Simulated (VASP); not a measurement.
# Cr (Im-3m) in VASP: single point with PBE

Aim: the single point of Cr with PBE.

All numbers are computed with VASP 6.6.1; they aren't measurements. Logs are shortened: lines on timing, memory, paths and dates and some standing lists are left out, and cuts for length are marked.

## Step 1: The cell of the first run

The structure is cubic, space group Im-3m (No. 229). The conventional cell has a = 2.772 Å, b = 2.772 Å, c = 2.772 Å, α = 90.00°, β = 90.00°, γ = 90.00°. Cr (site symmetry m-3m) has 14 Cr at 2.40 to 2.77 Å within 3.2 Å.

## Step 2: Single point, PBE

INCAR

```
SYSTEM = Cr
ALGO     = Fast           ! electronic algorithm
EDIFF    = 1E-6           ! SCF threshold, eV
ENCUT    = 520            ! plane-wave cutoff, eV
GGA      = PE             ! functional
ISIF     = 2              ! what is computed and relaxed
ISMEAR   = 0              ! smearing method
LASPH    = .True.         ! aspherical terms in the spheres
LCHARG   = .False.        ! write CHGCAR
LREAL    = .False.        ! projectors in reciprocal space
LWAVE    = .False.        ! write WAVECAR
NBANDS   = 19             ! bands
NELM     = 100            ! most SCF steps
PREC     = Accurate       ! precision mode
SIGMA    = 0.1            ! smearing width, eV
```

KPOINTS

```
k-points
0
Gamma
  38 38 38
  0 0 0
```

POSCAR

```
Cr
1.0
    2.7716593815      0.0000000000      0.0000000000
    0.0000000000      2.7716593815      0.0000000000
    0.0000000000      0.0000000000      2.7716593815
Cr
2
Direct
    0.0000000000      0.0000000000      0.0000000000
    0.5000000000      0.5000000000      0.5000000000
```

Potentials or basis: VASP PAW PBE potentials, release 64 (Cr_pv).

Launch:

```bash
cat potpaw_PBE.64/Cr_pv/POTCAR > POTCAR
mpirun -np 1 vasp_std > vasp.out
```

OUTCAR:

```text
SYSTEM = Cr
   EDIFF = 1E-6
   ENCUT = 520
   GGA = PE
   ISIF = 2
   ISMEAR = 0
   LASPH = .True.
   LREAL = .False.
   NELM = 100
   PREC = Accurate

 ion  position               nearest neighbor table
   1  0.000  0.000  0.000-   2 2.40   2 2.40   2 2.40   2 2.40   2 2.40   2 2.40   2 2.40   2 2.40

   2  0.500  0.500  0.500-   1 2.40   1 2.40   1 2.40   1 2.40   1 2.40   1 2.40   1 2.40   1 2.40

  LATTYP: Found a simple cubic cell.
 ALAT       =     2.7716593815

  Lattice vectors:

 A1 = (   2.7716593815,   0.0000000000,   0.0000000000)
 A2 = (   0.0000000000,   2.7716593815,   0.0000000000)
 A3 = (   0.0000000000,   0.0000000000,   2.7716593815)

Analysis of symmetry for initial positions (statically):
=====================================================================
 Subroutine PRICEL returns following result:

  LATTYP: Found a body centered cubic cell.
 ALAT       =     2.7716593815

  Lattice vectors:

 A1 = (   1.3858296908,   1.3858296908,  -1.3858296907)
 A2 = (  -1.3858296908,   1.3858296907,   1.3858296907)
 A3 = (   1.3858296908,  -1.3858296907,   1.3858296908)

   2 primitive cells build up your supercell.

 Routine SETGRP: Setting up the symmetry group for a
 simple cubic supercell.

 Subroutine GETGRP returns: Found 48 space group operations
 (whereof 48 operations were pure point group operations)
 out of a pool of 48 trial point group operations.

The static configuration has the point symmetry O_h .

Analysis of symmetry for dynamics (positions and initial velocities):
=====================================================================
 Subroutine PRICEL returns following result:

  LATTYP: Found a body centered cubic cell.
 ALAT       =     2.7716593815

  Lattice vectors:

 A1 = (   1.3858296908,   1.3858296908,  -1.3858296907)
 A2 = (  -1.3858296908,   1.3858296907,   1.3858296907)
 A3 = (   1.3858296908,  -1.3858296907,   1.3858296908)

   2 primitive cells build up your supercell.

 Routine SETGRP: Setting up the symmetry group for a
 simple cubic supercell.

 Subroutine GETGRP returns: Found 48 space group operations
 (whereof 48 operations were pure point group operations)
 out of a pool of 48 trial point group operations.

The dynamic configuration has the point symmetry O_h .

 Subroutine INISYM returns: Found 48 space group operations
 (whereof 48 operations are pure point group operations),
 and found     2 'primitive' translations

----------------------------------------------------------------------------------------

                                     Primitive cell

  volume of cell :      10.6461

  direct lattice vectors                    reciprocal lattice vectors
     1.385829691  1.385829691 -1.385829691     0.360794695  0.360794695  0.000000000
    -1.385829691  1.385829691  1.385829691    -0.000000000  0.360794695  0.360794695
     1.385829691 -1.385829691  1.385829691     0.360794695  0.000000000  0.360794695

  length of vectors
     2.400327435  2.400327435  2.400327435     0.510240750  0.510240750  0.510240750

  position of ions in fractional coordinates (direct lattice)
     0.000000000  0.000000000  0.000000000

  ion indices of the primitive-cell ions
   primitive index   ion index
                 1           1

----------------------------------------------------------------------------------------

 KPOINTS: k-points

Automatic generation of k-mesh.
 Grid dimensions read from file:
 generate k-points for:   38   38   38

 Generating k-lattice:

  Cartesian coordinates                     Fractional coordinates (reciprocal lattice)
     0.009494597  0.000000000  0.000000000     0.026315789  0.000000000  0.000000000
     0.000000000  0.009494597  0.000000000     0.000000000  0.026315789  0.000000000
     0.000000000  0.000000000  0.009494597     0.000000000  0.000000000  0.026315789

  Length of vectors
     0.009494597  0.009494597  0.009494597

  Shift w.r.t. Gamma in fractional coordinates (k-lattice)
     0.000000000  0.000000000  0.000000000

 Subroutine IBZKPT returns following result:
 ===========================================

 Found   1540 irreducible k-points:

 Following reciprocal coordinates:
            Coordinates               Weight
  0.000000  0.000000  0.000000      1.000000
  0.026316  0.000000  0.000000      6.000000
  0.052632  0.000000  0.000000      6.000000
  0.078947  0.000000  0.000000      6.000000
  0.105263  0.000000  0.000000      6.000000
  0.131579  0.000000  0.000000      6.000000
[... 16 lines left out ...]
  0.078947  0.026316  0.000000     24.000000
  0.105263  0.026316  0.000000     24.000000
 [... further k-points ...]
   k-points           NKPTS =   1540   k-points in BZ     NKDIM =   1540   number of bands    NBANDS=     19
   number of dos      NEDOS =    301   number of ions     NIONS =      2
   total plane-waves  NPLWV =  13824
   dimension x,y,z NGX =    24 NGY =   24 NGZ =   24
   dimension x,y,z NGXF=    48 NGYF=   48 NGZF=   48
   ions per type =               2
   NGX,Y,Z   is equivalent  to a cutoff of  14.40, 14.40, 14.40 a.u.
   NGXF,Y,Z  is equivalent  to a cutoff of  28.79, 28.79, 28.79 a.u.
 SYSTEM =  Cr
   PREC   = accura    normal or accurate (medium, high low for compatibility)
   ISTART =      0    job   : 0-new  1-cont  2-samecut
   ICHARG =      2    charge: 1-file 2-atom 10-const
   ISPIN  =      1    spin polarized calculation?
   LNONCOLLINEAR =      F non collinear calculations
   LSORBIT =      F    spin-orbit coupling
   LASPH  =      T    aspherical Exc in radial PAW
   ENCUT  =  520.0 eV  38.22 Ry    6.18 a.u.   5.15  5.15  5.15*2*pi/ulx,y,z
   NELM   =    100;   NELMIN=  2; NELMDL= -5     # of ELM steps
   EDIFF  = 0.1E-05   stopping-criterion for ELM
   LREAL  =      F    real-space projection
   EDIFFG = 0.1E-04   stopping-criterion for IOM
   NSW    =      0    number of steps for IOM
   IBRION =     -1    ionic relax: 0-MD 1-quasi-New 2-CG
   NFREE  =      0    steps in history (QN), initial steepest desc. (CG)
   ISIF   =      2    stress and relaxation
   ISYM   =      2    0-nonsym 1-usesym 2-fastsym
   POTIM  = 0.5000    time-step for ionic-motion
   TEBEG  =    0.0;   TEEND  =   0.0 temperature during run
   PSTRESS=    0.0 pullay stress
   NELECT =      24.0000    total number of electrons
   NUPDOWN=      -1.0000    fix difference up-down
   EMIN   =  10.00;   EMAX   =-10.00  energy-range for DOS
   EFERMI =   0.00;   METHOD = LEGACY
   ISMEAR =     0;   SIGMA  =   0.10  broadening in eV -4-tet -1-fermi 0-gaus
   EFERMI_NEDOS =   21; number of points for ismear=-14 and -15
   IALGO  =     68    algorithm
   IMIX   =      4    mixing-type and parameters
     AMIX     =   0.40;   BMIX     =  1.00
     AMIX_MAG =   1.60;   BMIX_MAG =  1.00
  volume/ion in A,a.u.               =      10.65        71.84
  Fermi-wavevector in a.u.,A,eV,Ry     =   1.703748  3.219617 39.494415  2.902758
  Thomas-Fermi vector in A             =   2.783278
   LORBIT       =      0    0 simple, 1 ext, 2 COOP (PROOUT), +10 PAW based schemes
   GGA     = PE    functional components
   LHFCALC =     F    Hartree Fock is set to
   AEXX    =    0.0000 exact exchange contribution
   IVDW    =     0    specifies the selected vdW correction
   LEPSILON=     F    determine dielectric tensor
   LRPA    =     F    only Hartree local field effects (RPA)
 non-spin polarized calculation
 RMM-DIIS sequential band-by-band and
 Gauss-broadening in eV      SIGMA  =   0.10
  energy-cutoff  :      520.00
  volume of cell :       21.29
 maximum number of plane-waves:       591
 NGX is ok and might be reduce to    24
   NGX = 11   NGY = 11   NGZ = 11

 number of electron      24.0000009 magnetization

 Free energy of the ion-electron system (eV)
  ---------------------------------------------------
  ext. energy  EPLUGINS =         0.00000000
  ---------------------------------------------------
  free energy    TOTEN  =       -18.90884114 eV

  energy without entropy =      -18.90236988  energy(sigma->0) =      -18.90560551

 E-fermi :  12.2031     XC(G=0): -14.1543

 val. band max:       12.2025145260   @ k =   0.4211   0.1316   0.0789
 cond. band min:      12.2036322264   @ k =   0.4474   0.4474   0.1316
 fundamental gap:      0.0011177004
 Fermi energy:        12.2030646164

 k-point     1 :       0.0000    0.0000    0.0000
  band No.  band energies     occupation
      1     -31.2272      2.00000
      2     -31.2272      2.00000
      3     -31.2272      2.00000
      4     -30.4260      2.00000
      5     -30.4260      2.00000
      6     -30.4260      2.00000
[... 11 lines left out ...]
     18      19.3404      0.00000
     19      19.3441      0.00000

 k-point     2 :       0.0263    0.0000    0.0000
  band No.  band energies     occupation
      1     -31.2274      2.00000
      2     -31.2258      2.00000
      3     -31.2258      2.00000
      4     -30.4290      2.00000
      5     -30.4273      2.00000
      6     -30.4273      2.00000
[... 11 lines left out ...]
     18      19.3419      0.00000
     19      23.5085      0.00000

 k-point     3 :       0.0526    0.0000    0.0000
  band No.  band energies     occupation
      1     -31.2280      2.00000
      2     -31.2214      2.00000
      3     -31.2214      2.00000
      4     -30.4381      2.00000
      5     -30.4311      2.00000
      6     -30.4311      2.00000
[... 11 lines left out ...]
     18      19.3406      0.00000
     19      23.2270      0.00000

 k-point     4 :       0.0789    0.0000    0.0000
  band No.  band energies     occupation
      1     -31.2288      2.00000
      2     -31.2142      2.00000
      3     -31.2142      2.00000
      4     -30.4528      2.00000
      5     -30.4375      2.00000
      6     -30.4375      2.00000
[... 407 lines left out ...]
     18      19.3405      0.00000
     19      23.2749      0.00000

 k-point    23 :       0.0789    0.0263    0.0000
  band No.  band energies     occupation
      1     -31.2342      2.00000
      2     -31.2128      2.00000
      3     -31.2076      2.00000
      4     -30.4615      2.00000
      5     -30.4387      2.00000
      6     -30.4330      2.00000
[... 11 lines left out ...]
     18      19.3406      0.00000
     19      22.9277      0.00000

 k-point    24 :       0.1053    0.0263    0.0000
  band No.  band energies     occupation
      1     -31.2358      2.00000
      2     -31.2029      2.00000
      3     -31.1970      2.00000
      4     -30.4826      2.00000
      5     -30.4475      2.00000
      6     -30.4410      2.00000
[... 11 lines left out ...]
     18      19.3403      0.00000
     19      22.4705      0.00000

 [... further k-points ...]

------------------------ aborting loop because EDIFF is reached ----------------------------------------

  FORCE on cell =-STRESS in cart. coord.  units (eV):
  Direction    XX          YY          ZZ          XY          YZ          ZX
  --------------------------------------------------------------------------------------
  -------------------------------------------------------------------------------------
  Total        3.2533118      3.2533118      3.2533118     -0.0000000     -0.0000000      0.0000000
  in kB      244.8029806    244.8029806    244.8029806     -0.0000000     -0.0000000      0.0000000
  external PRESSURE =     244.8029806 kB  Pullay stress =       0.0000000 kB

 VOLUME and BASIS-vectors are now :
 -----------------------------------------------------------------------------
  energy-cutoff  :      520.00
  volume of cell :       21.29
      direct lattice vectors                 reciprocal lattice vectors
     2.771659382  0.000000000  0.000000000     0.360794695  0.000000000  0.000000000
     0.000000000  2.771659382  0.000000000     0.000000000  0.360794695  0.000000000
     0.000000000  0.000000000  2.771659382     0.000000000  0.000000000  0.360794695

 POSITION                                       TOTAL-FORCE (eV/Angst)
 -----------------------------------------------------------------------------------
      0.00000      0.00000      0.00000         0.000000     -0.000000      0.000000
      1.38583      1.38583      1.38583        -0.000000      0.000000     -0.000000
 -----------------------------------------------------------------------------------
    total drift:                                0.000000      0.000000     -0.000000

  FREE ENERGIE OF THE ION-ELECTRON SYSTEM (eV)
  ---------------------------------------------------
  free  energy   TOTEN  =       -18.9088411399 eV

  energy  without entropy=      -18.9023698774  energy(sigma->0) =      -18.90560551
```

Run time: 4.3 min. Hardware: 1 thread of Intel Xeon 6975P-C (Granite Rapids), shared host; peak memory 0.56 GiB.

What came out:

- Free energy: -18.9088 eV
- Pressure: 24.5 GPa
- Band gap on the k mesh: zero (band 12 reaches 13.46 eV, above the bottom of band 13 at 11.72 eV)

Levels at points of the mesh, in eV from the Fermi level:
| k point | band 10 | band 11 | band 12 | band 13 | band 14 | band 15 |
| --- | --- | --- | --- | --- | --- | --- |
| (0.00, 0.00, 0.00) | -1.04 | -1.04 | -1.04 | 1.24 | 1.24 | 2.72 |
| (0.50, 0.00, 0.00) | -2.10 | -0.48 | -0.48 | -0.48 | -0.48 | 0.72 |
| (0.50, 0.50, 0.00) | -2.78 | 1.26 | 1.26 | 1.33 | 1.33 | 1.63 |
| (0.50, 0.50, 0.50) | -2.56 | -2.56 | -2.56 | 1.70 | 1.70 | 1.70 |

Caveat: the run has no spin polarisation. Spin polarisation is off, so any magnetic state and its effect on volume and gap are missing.
